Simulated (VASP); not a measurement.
# C in VASP: further runs

C is run at these levels: PBE, r2SCAN, LDA; tasks: single point.

Program: VASP 6.6.1. These are calculated values, not measurements. Logs are shortened: lines on timing, memory, paths and dates and some standing lists are left out, and cuts for length are marked.

## 1. The cell of the first run

The cell holds a slab with vacuum, 2 atoms: a = 2.467 Å, b = 2.467 Å, c = 23.800 Å, α = 90.00°, β = 90.00°, γ = 120.00°.

## 2. Single point, PBE

INCAR reads:

```
PREC = Accurate
ENCUT = 520
EDIFF = 1E-6
ISMEAR = 0
SIGMA = 0.05
LREAL = False
LASPH = True
NELM = 120
ALGO = Normal
ISIF = 2
LWAVE = False
LCHARG = False
LDIPOL = True
IDIPOL = 3
DIPOL = 0.5 0.5 0.420
GGA = PE
NBANDS = 11
GGA_COMPAT = False
NELMDL = -8
```

KPOINTS reads:

```
regular mesh
0
Gamma
  15 15 1
```

POSCAR reads:

```
C
1.0
    2.4672912618      0.0000000000      0.0000000000
   -1.2336456309      2.1367369112      0.0000000000
    0.0000000000      0.0000000000     23.8000000000
C
2
Direct
    0.0000000000      0.0000000000      0.4201680672
    0.6666666667      0.3333333333      0.4201680672
```

Potentials or basis: VASP PAW PBE potentials, release 64 (C).

Run with:

```
$ cat potpaw_PBE.64/C/POTCAR > POTCAR
$ mpirun -np 1 vasp_std > vasp.out
```

OUTCAR:

```text
PREC = Accurate
   ENCUT = 520
   EDIFF = 1E-6
   ISMEAR = 0
   LREAL = False
   LASPH = True
   NELM = 120
   ISIF = 2
   GGA = PE
   NELMDL = -8

 ion  position               nearest neighbor table
   1  0.000  0.000  0.420-   2 1.42   2 1.42   2 1.42
   2  0.667  0.333  0.420-   1 1.42   1 1.42   1 1.42

  LATTYP: Found a hexagonal cell.
 ALAT       =     2.4672912618
 C/A-ratio  =     9.6462060919

  Lattice vectors:

 A1 = (   2.4672912618,   0.0000000000,   0.0000000000)
 A2 = (  -1.2336456309,   2.1367369112,   0.0000000000)
 A3 = (   0.0000000000,   0.0000000000,  23.8000000000)

Analysis of symmetry for initial positions (statically):
=====================================================================
 Subroutine PRICEL returns:
 Original cell was already a primitive cell.

 Routine SETGRP: Setting up the symmetry group for a
 hexagonal supercell.

 Subroutine GETGRP returns: Found 24 space group operations
 (whereof  6 operations were pure point group operations)
 out of a pool of 24 trial point group operations.

The static configuration has the point symmetry C_3v.
 The point group associated with its full space group is D_6h.

Analysis of symmetry for dynamics (positions and initial velocities):
=====================================================================
 Subroutine PRICEL returns:
 Original cell was already a primitive cell.

 Routine SETGRP: Setting up the symmetry group for a
 hexagonal supercell.

 Subroutine GETGRP returns: Found 24 space group operations
 (whereof  6 operations were pure point group operations)
 out of a pool of 24 trial point group operations.

The dynamic configuration has the point symmetry C_3v.
 The point group associated with its full space group is D_6h.

 Subroutine INISYM returns: Found 24 space group operations
 (whereof  6 operations are pure point group operations),
 and found     1 'primitive' translations

----------------------------------------------------------------------------------------

                                     Primitive cell

  volume of cell :     125.4725

  direct lattice vectors                    reciprocal lattice vectors
     2.467291262  0.000000000  0.000000000     0.405302777  0.234001667  0.000000000
    -1.233645631  2.136736911  0.000000000     0.000000000  0.468003335  0.000000000
     0.000000000  0.000000000 23.800000000     0.000000000  0.000000000  0.042016807

  length of vectors
     2.467291262  2.467291262 23.800000000     0.468003335  0.468003335  0.042016807

  position of ions in fractional coordinates (direct lattice)
     0.000000000  0.000000000  0.420168067
     0.666666667  0.333333333  0.420168067

  ion indices of the primitive-cell ions
   primitive index   ion index
                 1           1
[... 94 lines left out ...]
  volume/ion in A,a.u.               =      62.74       423.36
  Fermi-wavevector in a.u.,A,eV,Ry     =   0.654016  1.235912  5.819723  0.427738
  Thomas-Fermi vector in A             =   1.724441
   LORBIT       =      0    0 simple, 1 ext, 2 COOP (PROOUT), +10 PAW based schemes
   GGA     = PE    functional components
   LHFCALC =     F    Hartree Fock is set to
   AEXX    =    0.0000 exact exchange contribution
   IVDW    =     0    specifies the selected vdW correction
   LEPSILON=     F    determine dielectric tensor
   LRPA    =     F    only Hartree local field effects (RPA)
 non-spin polarized calculation
 Gauss-broadening in eV      SIGMA  =   0.05
  energy-cutoff  :      520.00
  volume of cell :      125.47
 maximum number of plane-waves:      3422
   NGX =  9   NGY =  9   NGZ = 89

 dipolmoment           0.000000      0.000000     -0.000000 electrons x Angstroem

 number of electron       7.9999998 magnetization

 dipolmoment           0.000000      0.000000      0.000000 electrons x Angstroem

 Free energy of the ion-electron system (eV)
  ---------------------------------------------------
  ext. energy  EPLUGINS =         0.00000000
  ---------------------------------------------------
  free energy    TOTEN  =       -18.44865220 eV

  energy without entropy =      -18.44815070  energy(sigma->0) =      -18.44840145

 E-fermi :  -2.9878     XC(G=0):  -1.8278

 val. band max:       -2.9877981046   @ k =   0.3333   0.3333   0.0000
 cond. band min:      -2.9877981020   @ k =   0.3333   0.3333   0.0000
 fundamental gap:      0.0000000026
 Fermi energy:        -2.9877981034

 k-point     1 :       0.0000    0.0000    0.0000
  band No.  band energies     occupation
      1     -22.4976      2.00000
      2     -10.5943      2.00000
      3      -6.0345      2.00000
      4      -6.0345      2.00000
      5       0.2788      0.00000
      6       1.0550      0.00000
      7       1.3407      0.00000
      8       1.9238      0.00000
      9       2.2737      0.00000
     10       3.3735      0.00000
     11       3.8395      0.00000
[... 309 lines left out ...]
 k-point    24 :       0.4000    0.2000    0.0000
  band No.  band energies     occupation
      1     -16.6570      2.00000
      2     -15.6637      2.00000
      3     -11.8269      2.00000
      4      -4.4871      2.00000
      5      -1.6907      0.00000
      6       7.8006      0.00000
      7       8.3324      0.00000
      8       8.9094      0.00000
      9       9.1382      0.00000
     10      10.1328      0.00000
     11      10.5387      0.00000

 [... further k-points ...]

------------------------ aborting loop because EDIFF is reached ----------------------------------------

 vacuum level on the upper side and lower side of the slab       (xc-potential included)        -0.010        -0.010

  FORCE on cell =-STRESS in cart. coord.  units (eV):
  Direction    XX          YY          ZZ          XY          YZ          ZX
  --------------------------------------------------------------------------------------
  -------------------------------------------------------------------------------------
  Total        0.0357630      0.0357630     -0.0106861     -0.0000000      0.0000000      0.0000000
  in kB        0.4566629      0.4566629     -0.1364528     -0.0000000      0.0000000      0.0000000
  external PRESSURE =       0.2589576 kB  Pullay stress =       0.0000000 kB

 VOLUME and BASIS-vectors are now :
 -----------------------------------------------------------------------------
  energy-cutoff  :      520.00
  volume of cell :      125.47
      direct lattice vectors                 reciprocal lattice vectors
     2.467291262  0.000000000  0.000000000     0.405302777  0.234001667  0.000000000
    -1.233645631  2.136736911  0.000000000     0.000000000  0.468003335  0.000000000
     0.000000000  0.000000000 23.800000000     0.000000000  0.000000000  0.042016807

 POSITION                                       TOTAL-FORCE (eV/Angst)
 -----------------------------------------------------------------------------------
      0.00000      0.00000     10.00000         0.000000      0.000000      0.000000
      1.23365      0.71225     10.00000        -0.000000     -0.000000     -0.000000
 -----------------------------------------------------------------------------------
    total drift:                               -0.000000     -0.000000      0.000001

  FREE ENERGIE OF THE ION-ELECTRON SYSTEM (eV)
  ---------------------------------------------------
  free  energy   TOTEN  =       -18.4486521987 eV

  energy  without entropy=      -18.4481506969  energy(sigma->0) =      -18.44840145

 vacuum level on the upper side and lower side of the slab         1.252         1.252
```

stdout:

```text
POSCAR found type information on POSCAR C
 POSCAR found :  1 types and       2 ions
 scaLAPACK will be used
 LDA part: xc-table for (Slater+PW92), standard interpolation
 POSCAR, INCAR and KPOINTS ok, starting setup
 FFT: planning ... GRIDC
 FFT: planning ... GRID_SOFT
 FFT: planning ... GRID
 WAVECAR not read
 entering main loop
```

Run time: 56 s. Hardware: 1 thread of Intel Xeon (Emerald Rapids), shared host; peak memory 0.22 GiB.

Results:

```yaml
Free_energy: -18.4487 eV
Band_gap_on_the_k_mesh: zero (filled and empty bands touch)
```

## 3. Single point, r2SCAN

This run uses another cell than the first one.

POSCAR reads:

```
C
1.0
    2.4558799817      0.0000000000      0.0000000000
   -1.2279399909      2.1268544528      0.0000000000
    0.0000000000      0.0000000000     23.8000000000
C
2
Direct
    0.0000000000      0.0000000000      0.4201680672
    0.6666666667      0.3333333333      0.4201680672
```

INCAR.step1 reads:

```
SYSTEM = C
ALGO     = Normal         ! electronic algorithm
DIPOL    = 0.5 0.5 0.420
EDIFF    = 1E-5           ! SCF threshold, eV
ENCUT    = 580            ! plane-wave cutoff, eV
GGA      = PE             ! functional
GGA_COMPAT= .False.      
IDIPOL   = 3            
ISMEAR   = 0              ! smearing method
LASPH    = .True.         ! aspherical terms in the spheres
LCHARG   = .False.        ! write CHGCAR
LDIPOL   = .True.       
LREAL    = .False.        ! projectors in reciprocal space
LWAVE    = .True.         ! write WAVECAR
NBANDS   = 11             ! bands
NELM     = 120            ! most SCF steps
NELMDL   = -8           
PREC     = Accurate       ! precision mode
SIGMA    = 0.05           ! smearing width, eV
```

INCAR.step2 reads:

```
SYSTEM = C
ALGO     = Normal         ! electronic algorithm
DIPOL    = 0.5 0.5 0.420
EDIFF    = 1E-6           ! SCF threshold, eV
ENCUT    = 580            ! plane-wave cutoff, eV
GGA_COMPAT= .False.      
IDIPOL   = 3            
ISIF     = 2              ! what is computed and relaxed
ISMEAR   = 0              ! smearing method
ISTART   = 1            
LASPH    = .True.         ! aspherical terms in the spheres
LCHARG   = .False.        ! write CHGCAR
LDIPOL   = .True.       
LMIXTAU  = .True.       
LREAL    = .False.        ! projectors in reciprocal space
LWAVE    = .False.        ! write WAVECAR
METAGGA  = R2SCAN         ! meta-GGA
NBANDS   = 11             ! bands
NELM     = 120            ! most SCF steps
PREC     = Accurate       ! precision mode
SIGMA    = 0.05           ! smearing width, eV
```

KPOINTS reads:

```
k-points
0
Gamma
  15 15 1
  0 0 0
```

Potentials or basis: VASP PAW PBE potentials, release 64 (C).

Run with:

```
$ cat potpaw_PBE.64/C/POTCAR > POTCAR
$ cp INCAR.step1 INCAR
$ mpirun -np 1 vasp_std > vasp.out
$ cp INCAR.step2 INCAR
$ mpirun -np 1 vasp_std > vasp.out
```

Run time: 4.3 min. Hardware: 1 thread of Intel Xeon 8481C, shared host; peak memory 0.28 GiB.

Results (log left out):

```
Free energy            : -19.8439 eV
Band gap on the k mesh : zero (filled and empty bands touch)
```

Levels at points of the mesh, in eV from the Fermi level:
```tsv
k point	band 2	band 3	band 4	band 5	band 6	band 7
(0.00, 0.00, 0.00)	-8.15	-3.24	-3.24	3.63	4.33	4.38
```

Caveat: the PAW data sets were made with another functional, which shifts forces and pressure a little.

## 4. Single point, LDA

This run uses another cell than the first one.

INCAR, as its differences from that of step 2:

```diff
@@ -11,3 +11,3 @@
 LWAVE = False
-LCHARG = False
+LCHARG = True
 LDIPOL = True
@@ -15,3 +15,6 @@
 DIPOL = 0.5 0.5 0.420
-GGA = PE
+GGA = CA
+LELF = True
+LVHAR = True
+LVACPOTAV = True
 NBANDS = 11
```

KPOINTS reads:

```
Automatic mesh
0
Gamma
  15 15 1
```

POSCAR reads:

```
C
1.0
    2.4447562570      0.0000000000      0.0000000000
   -1.2223781285      2.1172210247      0.0000000000
    0.0000000000      0.0000000000     23.8000000000
C
2
Direct
    0.0000000000      0.0000000000      0.4201680672
    0.6666666667      0.3333333333      0.4201680672
```

Potentials or basis: VASP PAW LDA potentials, release 64 (C).

Run with:

```
$ cat potpaw_LDA.64/C/POTCAR > POTCAR
$ mpirun -np 1 vasp_std > vasp.out
```

Run time: 44 s. Hardware: 1 thread of Intel Xeon 8481C, shared host; peak memory 0.19 GiB.

It converged, with:

```
Free energy            : -20.1730 eV
Band gap on the k mesh : zero (filled and empty bands touch)
```

Levels at points of the mesh, in eV from the Fermi level:
| k point | band 1 | band 2 | band 3 | band 4 | band 5 | band 6 | band 7 | band 8 | band 9 |
| --- | --- | --- | --- | --- | --- | --- | --- | --- | --- |
| (0.00, 0.00, 0.00) | -19.51 | -7.82 | -3.03 | -3.03 | 3.33 | 4.27 | 4.54 | 5.12 | 5.45 |

## 5. The runs side by side

```csv
level,potentials or basis,cell,cutoff (eV),gap on the mesh (eV)
PBE,"VASP PAW PBE potentials, release 64 (C)","a = 2.467, b = 2.467, c = 23.800 Å, angles 90.0, 90.0, 120.0°, 2 atoms",520,none
r2SCAN,"VASP PAW PBE potentials, release 64 (C)","a = 2.456, b = 2.456, c = 23.800 Å, angles 90.0, 90.0, 120.0°, 2 atoms",580,none
LDA,"VASP PAW LDA potentials, release 64 (C)","a = 2.445, b = 2.445, c = 23.800 Å, angles 90.0, 90.0, 120.0°, 2 atoms",520,none
```

Alike in all rows: task single point; no spin polarisation; k mesh 15 × 15 × 1; smearing gaussian 0.05 eV.

Caveats: the PAW data sets were made with another functional, which shifts forces and pressure a little (at least some runs).

Total energies depend on the potentials used, so only differences within one code and one set of settings carry meaning.
